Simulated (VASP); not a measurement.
# TiRuN2 (P3m1) in VASP: a series of runs

The runs below take TiRuN2 through single point, with r2SCAN.

Program: VASP 6.6.1. These are calculated values, not measurements. Logs are shortened: lines on timing, memory, paths and dates and some standing lists are left out, and cuts for length are marked.

### 1 The cell of the first run

The structure is trigonal, space group P3m1 (No. 156). The conventional cell has a = 3.090 Å, b = 3.090 Å, c = 5.222 Å, α = 90.00°, β = 90.00°, γ = 120.00°. Within 2.7 Å of Ti (site symmetry 3m) lie 6 N at 2.00 to 2.24 Å. Within 2.7 Å of Ru (site symmetry 3m) lie 4 N at 2.01 to 2.02 Å. N (site symmetry 3m) has 3 Ti at 2.00 Å and 1 Ru at 2.02 Å within 2.7 Å. Within 2.7 Å of N (site symmetry 3m) lie 3 Ru at 2.01 Å and 3 Ti at 2.24 Å.

### 2 Single point, r2SCAN

File POSCAR:

```
TiRuN2
1.0
    3.0898383595      0.0000000000      0.0000000000
   -1.5449191797      2.6758785129      0.0000000000
    0.0000000000      0.0000000000      5.2217245050
Ti Ru N
1 1 2
Direct
    0.0000000000      0.0000000000      0.9613258651
    0.3333333333      0.6666666667      0.4011775033
    0.3333333333      0.6666666667      0.7872498362
    0.6666666667      0.3333333333      0.2222467854
```

File INCAR.step1:

```
  ALGO = Normal
  EDIFF = 1E-5
  ENCUT = 660
  GGA = PE
  GGA_COMPAT = False
  ISMEAR = 0
  LASPH = True
  LCHARG = False
  LREAL = False
  LWAVE = True
  NBANDS = 26
  NELM = 120
  PREC = Accurate
  SIGMA = 0.1
```

File INCAR.step2:

```
  ALGO = Normal
  EDIFF = 1E-6
  ENCUT = 660
  GGA_COMPAT = False
  ISIF = 2
  ISMEAR = 0
  ISTART = 1
  LASPH = True
  LCHARG = False
  LMIXTAU = True
  LREAL = False
  LWAVE = False
  METAGGA = R2SCAN
  NBANDS = 26
  NELM = 120
  PREC = Accurate
  SIGMA = 0.1
```

File KPOINTS:

```
k-points
0
Gamma
  12 12 8
```

Potentials or basis: VASP PAW PBE potentials, release 64 (Ti_sv, Ru_pv, N).

Command:

```bash
$ cat potpaw_PBE.64/Ti_sv/POTCAR potpaw_PBE.64/Ru_pv/POTCAR potpaw_PBE.64/N/POTCAR > POTCAR
$ cp INCAR.step1 INCAR
$ mpirun -np 1 vasp_std > vasp.out
$ cp INCAR.step2 INCAR
$ mpirun -np 1 vasp_std > vasp.out
```

OUTCAR:

```text
EDIFF = 1E-6
   ENCUT = 660
   ISIF = 2
   ISMEAR = 0
   ISTART = 1
   LASPH = True
   LREAL = False
   METAGGA = R2SCAN
   NELM = 120
   PREC = Accurate

 ion  position               nearest neighbor table
   1  0.000  0.000  0.961-   3 2.00   3 2.00   3 2.00   4 2.24   4 2.24   4 2.24   2 2.91   2 2.91
                             2 2.91
   2  0.333  0.667  0.401-   4 2.01   4 2.01   4 2.01   3 2.02   1 2.91   1 2.91   1 2.91
   3  0.333  0.667  0.787-   1 2.00   1 2.00   1 2.00   2 2.02
   4  0.667  0.333  0.222-   2 2.01   2 2.01   2 2.01   1 2.24   1 2.24   1 2.24

  LATTYP: Found a hexagonal cell.
 ALAT       =     3.0898383595
 C/A-ratio  =     1.6899668842

  Lattice vectors:

 A1 = (   3.0898383595,   0.0000000000,   0.0000000000)
 A2 = (  -1.5449191797,   2.6758785129,   0.0000000000)
 A3 = (   0.0000000000,   0.0000000000,   5.2217245050)

Analysis of symmetry for initial positions (statically):
=====================================================================
 Subroutine PRICEL returns:
 Original cell was already a primitive cell.

 Routine SETGRP: Setting up the symmetry group for a
 hexagonal supercell.

 Subroutine GETGRP returns: Found  6 space group operations
 (whereof  6 operations were pure point group operations)
 out of a pool of 24 trial point group operations.

The static configuration has the point symmetry C_3v.

Analysis of symmetry for dynamics (positions and initial velocities):
=====================================================================
 Subroutine PRICEL returns:
 Original cell was already a primitive cell.

 Routine SETGRP: Setting up the symmetry group for a
 hexagonal supercell.

 Subroutine GETGRP returns: Found  6 space group operations
 (whereof  6 operations were pure point group operations)
 out of a pool of 24 trial point group operations.

The dynamic configuration has the point symmetry C_3v.

 Subroutine INISYM returns: Found  6 space group operations
 (whereof  6 operations are pure point group operations),
 and found     1 'primitive' translations

----------------------------------------------------------------------------------------

                                     Primitive cell

  volume of cell :      43.1734

  direct lattice vectors                    reciprocal lattice vectors
     3.089838359  0.000000000  0.000000000     0.323641525  0.186854522  0.000000000
    -1.544919180  2.675878513  0.000000000     0.000000000  0.373709044  0.000000000
     0.000000000  0.000000000  5.221724505     0.000000000  0.000000000  0.191507614

  length of vectors
     3.089838359  3.089838359  5.221724505     0.373709044  0.373709044  0.191507614

  position of ions in fractional coordinates (direct lattice)
     0.000000000  0.000000000  0.961325865
     0.333333333  0.666666667  0.401177503
     0.333333333  0.666666667  0.787249836
     0.666666667  0.333333333  0.222246785

  ion indices of the primitive-cell ions
   primitive index   ion index
                 1           1
                 2           2
                 3           3
                 4           4

----------------------------------------------------------------------------------------

 KPOINTS: k-points

Automatic generation of k-mesh.
 Grid dimensions read from file:
 generate k-points for:   12   12    8

 Generating k-lattice:

  Cartesian coordinates                     Fractional coordinates (reciprocal lattice)
     0.026970127  0.015571210  0.000000000     0.083333333 -0.000000000  0.000000000
     0.000000000  0.031142420  0.000000000     0.000000000  0.083333333  0.000000000
     0.000000000  0.000000000  0.023938452     0.000000000  0.000000000  0.125000000

  Length of vectors
     0.031142420  0.031142420  0.023938452

  Shift w.r.t. Gamma in fractional coordinates (k-lattice)
     0.000000000  0.000000000  0.000000000

 Subroutine IBZKPT returns following result:
 ===========================================

 Found    131 irreducible k-points:

 Following reciprocal coordinates:
            Coordinates               Weight
  0.000000  0.000000  0.000000      1.000000
  0.083333 -0.000000  0.000000      6.000000
  0.166667 -0.000000  0.000000      6.000000
  0.250000 -0.000000  0.000000      6.000000
  0.333333 -0.000000  0.000000      6.000000
  0.416667 -0.000000  0.000000      6.000000
[... 16 lines left out ...]
  0.166667 -0.000000  0.125000      6.000000
  0.000000  0.166667  0.125000      6.000000
 [... further k-points ...]
   k-points           NKPTS =    131   k-points in BZ     NKDIM =    131   number of bands    NBANDS=     26
   number of dos      NEDOS =    301   number of ions     NIONS =      4
   total plane-waves  NPLWV =  37632
   dimension x,y,z NGX =    28 NGY =   28 NGZ =   48
   dimension x,y,z NGXF=    56 NGYF=   56 NGZF=   96
   ions per type =               1   1   2
   NGX,Y,Z   is equivalent  to a cutoff of  15.07, 15.07, 15.28 a.u.
   NGXF,Y,Z  is equivalent  to a cutoff of  30.13, 30.13, 30.56 a.u.
 SYSTEM =  unknown system
   PREC   = accura    normal or accurate (medium, high low for compatibility)
   ISTART =      1    job   : 0-new  1-cont  2-samecut
   ICHARG =      0    charge: 1-file 2-atom 10-const
   ISPIN  =      1    spin polarized calculation?
   LNONCOLLINEAR =      F non collinear calculations
   LSORBIT =      F    spin-orbit coupling
   LASPH  =      T    aspherical Exc in radial PAW
   ENCUT  =  660.0 eV  48.51 Ry    6.96 a.u.   6.47  6.47 10.94*2*pi/ulx,y,z
   NELM   =    120;   NELMIN=  2; NELMDL=  0     # of ELM steps
   EDIFF  = 0.1E-05   stopping-criterion for ELM
   LREAL  =      F    real-space projection
   EDIFFG = 0.1E-04   stopping-criterion for IOM
   NSW    =      0    number of steps for IOM
   IBRION =     -1    ionic relax: 0-MD 1-quasi-New 2-CG
   NFREE  =      0    steps in history (QN), initial steepest desc. (CG)
   ISIF   =      2    stress and relaxation
   ISYM   =      2    0-nonsym 1-usesym 2-fastsym
   POTIM  = 0.5000    time-step for ionic-motion
   TEBEG  =    0.0;   TEEND  =   0.0 temperature during run
   PSTRESS=    0.0 pullay stress
   NELECT =      36.0000    total number of electrons
   NUPDOWN=      -1.0000    fix difference up-down
   EMIN   =  10.00;   EMAX   =-10.00  energy-range for DOS
   EFERMI =   0.00;   METHOD = LEGACY
   ISMEAR =     0;   SIGMA  =   0.10  broadening in eV -4-tet -1-fermi 0-gaus
   EFERMI_NEDOS =   21; number of points for ismear=-14 and -15
   IALGO  =     38    algorithm
   IMIX   =      4    mixing-type and parameters
     AMIX     =   0.40;   BMIX     =  1.00
     AMIX_MAG =   1.60;   BMIX_MAG =  1.00
  volume/ion in A,a.u.               =      10.79        72.84
  Fermi-wavevector in a.u.,A,eV,Ry     =   1.540885  2.911851 32.304684  2.374327
  Thomas-Fermi vector in A             =   2.646909
   LORBIT       =      0    0 simple, 1 ext, 2 COOP (PROOUT), +10 PAW based schemes
   METAGGA = R2SCAN    functional components
   LHFCALC =     F    Hartree Fock is set to
   AEXX    =    0.0000 exact exchange contribution
   IVDW    =     0    specifies the selected vdW correction
   LEPSILON=     F    determine dielectric tensor
   LRPA    =     F    only Hartree local field effects (RPA)
 non-spin polarized calculation
 Gauss-broadening in eV      SIGMA  =   0.10
  energy-cutoff  :      660.00
  volume of cell :       43.17
 maximum number of plane-waves:      1690
 NGX is ok and might be reduce to    28
   NGX = 13   NGY = 13   NGZ = 21

 number of electron      35.9999997 magnetization

 Free energy of the ion-electron system (eV)
  ---------------------------------------------------
  ext. energy  EPLUGINS =         0.00000000
  ---------------------------------------------------
  free energy    TOTEN  =       -59.67730582 eV

  energy without entropy =      -59.67123761  energy(sigma->0) =      -59.67427172

 E-fermi :  10.1302     XC(G=0): -13.5027

 val. band max:       10.1185982238   @ k =  -0.1667   0.5000   0.1250
 cond. band min:      10.1308688612   @ k =   0.0000   0.0000   0.2500
 fundamental gap:      0.0122706374
 Fermi energy:        10.1301517377

 k-point     1 :       0.0000    0.0000    0.0000
  band No.  band energies     occupation
      1     -50.2574      2.00000
      2     -34.9668      2.00000
      3     -34.6466      2.00000
      4     -34.6466      2.00000
      5     -25.5493      2.00000
      6     -25.2928      2.00000
[... 18 lines left out ...]
     25      14.8474      0.00000
     26      14.8474      0.00000

 k-point     2 :       0.0833   -0.0000    0.0000
  band No.  band energies     occupation
      1     -50.2543      2.00000
      2     -34.9644      2.00000
      3     -34.6634      2.00000
      4     -34.6506      2.00000
      5     -25.5445      2.00000
      6     -25.3199      2.00000
[... 18 lines left out ...]
     25      14.7164      0.00000
     26      14.8639      0.00000

 k-point     3 :       0.1667   -0.0000    0.0000
  band No.  band energies     occupation
      1     -50.2457      2.00000
      2     -34.9576      2.00000
      3     -34.7089      2.00000
      4     -34.6613      2.00000
      5     -25.5317      2.00000
      6     -25.3928      2.00000
[... 18 lines left out ...]
     25      14.7374      0.00000
     26      14.9160      0.00000

 k-point     4 :       0.2500   -0.0000    0.0000
  band No.  band energies     occupation
      1     -50.2340      2.00000
      2     -34.9482      2.00000
      3     -34.7706      2.00000
      4     -34.6759      2.00000
      5     -25.5204      2.00000
      6     -25.4849      2.00000
[... 18 lines left out ...]
     25      14.9898      0.00000
     26      15.4920      0.00000

 k-point     5 :       0.3333   -0.0000    0.0000
  band No.  band energies     occupation
      1     -50.2223      2.00000
      2     -34.9387      2.00000
      3     -34.8320      2.00000
      4     -34.6905      2.00000
      5     -25.5936      2.00000
      6     -25.4906      2.00000
[... 18 lines left out ...]
     25      15.0284      0.00000
     26      16.6695      0.00000

 k-point     6 :       0.4167   -0.0000    0.0000
  band No.  band energies     occupation
      1     -50.2137      2.00000
      2     -34.9312      2.00000
      3     -34.8771      2.00000
      4     -34.7011      2.00000
      5     -25.6629      2.00000
      6     -25.4781      2.00000
[... 427 lines left out ...]
 k-point    21 :       0.0833   -0.0000    0.1250
  band No.  band energies     occupation
      1     -50.2543      2.00000
      2     -34.9641      2.00000
      3     -34.6634      2.00000
      4     -34.6506      2.00000
      5     -25.5455      2.00000
      6     -25.3198      2.00000
[... 18 lines left out ...]
     25      14.8075      0.00000
     26      15.0421      0.00000

 k-point    22 :       0.0000    0.0833    0.1250
  band No.  band energies     occupation
      1     -50.2543      2.00000
      2     -34.9641      2.00000
      3     -34.6634      2.00000
      4     -34.6506      2.00000
      5     -25.5455      2.00000
      6     -25.3198      2.00000
[... 18 lines left out ...]
     25      14.6713      0.00000
     26      15.1434      0.00000

 k-point    23 :       0.1667   -0.0000    0.1250
  band No.  band energies     occupation
      1     -50.2457      2.00000
      2     -34.9574      2.00000
      3     -34.7089      2.00000
      4     -34.6613      2.00000
      5     -25.5324      2.00000
      6     -25.3927      2.00000
[... 18 lines left out ...]
     25      14.6717      0.00000
     26      15.2517      0.00000

 k-point    24 :       0.0000    0.1667    0.1250
  band No.  band energies     occupation
      1     -50.2457      2.00000
      2     -34.9574      2.00000
      3     -34.7089      2.00000
      4     -34.6613      2.00000
      5     -25.5325      2.00000
      6     -25.3928      2.00000
[... 18 lines left out ...]
     25      14.6161      0.00000
     26      15.2379      0.00000

 [... further k-points ...]

------------------------ aborting loop because EDIFF is reached ----------------------------------------

  FORCE on cell =-STRESS in cart. coord.  units (eV):
  Direction    XX          YY          ZZ          XY          YZ          ZX
  --------------------------------------------------------------------------------------
  -------------------------------------------------------------------------------------
  Total       -0.7679768     -0.7679768     -0.4002394     -0.0000000      0.0000000      0.0000000
  in kB      -28.4998512    -28.4998512    -14.8530058     -0.0000000      0.0000000      0.0000000
  external PRESSURE =     -23.9509027 kB  Pullay stress =       0.0000000 kB

 VOLUME and BASIS-vectors are now :
 -----------------------------------------------------------------------------
  energy-cutoff  :      660.00
  volume of cell :       43.17
      direct lattice vectors                 reciprocal lattice vectors
     3.089838359  0.000000000  0.000000000     0.323641525  0.186854522  0.000000000
    -1.544919180  2.675878513  0.000000000     0.000000000  0.373709044  0.000000000
     0.000000000  0.000000000  5.221724505     0.000000000  0.000000000  0.191507614

 POSITION                                       TOTAL-FORCE (eV/Angst)
 -----------------------------------------------------------------------------------
      0.00000      0.00000      5.01978        -0.000000      0.000000     -0.131951
     -0.00000      1.78392      2.09484         0.000000      0.000000      0.116794
     -0.00000      1.78392      4.11080        -0.000000      0.000000      0.133004
      1.54492      0.89196      1.16051         0.000000     -0.000000     -0.117848
 -----------------------------------------------------------------------------------
    total drift:                                0.000000     -0.000000     -0.001069

  FREE ENERGIE OF THE ION-ELECTRON SYSTEM (eV)
  ---------------------------------------------------
  free  energy   TOTEN  =       -59.6773058244 eV

  energy  without entropy=      -59.6712376142  energy(sigma->0) =      -59.67427172
```

Run time: 11 min. Hardware: 1 thread of Oxide Virtual Turin-like, shared host; peak memory 0.32 GiB.

Results:

```
Free energy            : -59.6773 eV
Pressure               : -2.4 GPa
Largest force          : 0.133 eV/Å
Band gap on the k mesh : zero (bands 18 and 19 overlap by 0.67 eV)
```

Forces on the atoms (eV/Å):
```
Ti   0.000  0.000 -0.132
Ru   0.000  0.000  0.117
N    0.000  0.000  0.133
N    0.000  0.000 -0.118
```

Stress tensor (GPa, compression positive):
```
-2.85  0.00  0.00
 0.00 -2.85  0.00
 0.00  0.00 -1.49
```

Levels at points of the mesh, in eV from the Fermi level:
| k point | band 15 | band 16 | band 17 | band 18 | band 19 | band 20 | band 21 | band 22 |
| --- | --- | --- | --- | --- | --- | --- | --- | --- |
| (0.00, 0.00, 0.00) | -4.34 | -2.35 | -2.35 | 0.48 | 0.75 | 0.75 | 1.74 | 2.43 |
| (0.50, 0.00, 0.00) | -3.58 | -2.56 | -0.86 | -0.66 | -0.08 | 0.66 | 1.61 | 1.91 |
| (0.00, 0.00, 0.50) | -4.16 | -1.94 | -1.94 | -0.44 | 0.88 | 0.88 | 1.23 | 1.23 |
| (0.50, 0.00, 0.50) | -4.10 | -1.83 | -0.95 | -0.70 | 0.53 | 1.57 | 1.60 | 1.91 |

Caveat: the PAW data sets were made with another functional, which shifts forces and pressure a little.

[end of part 1 of 2]
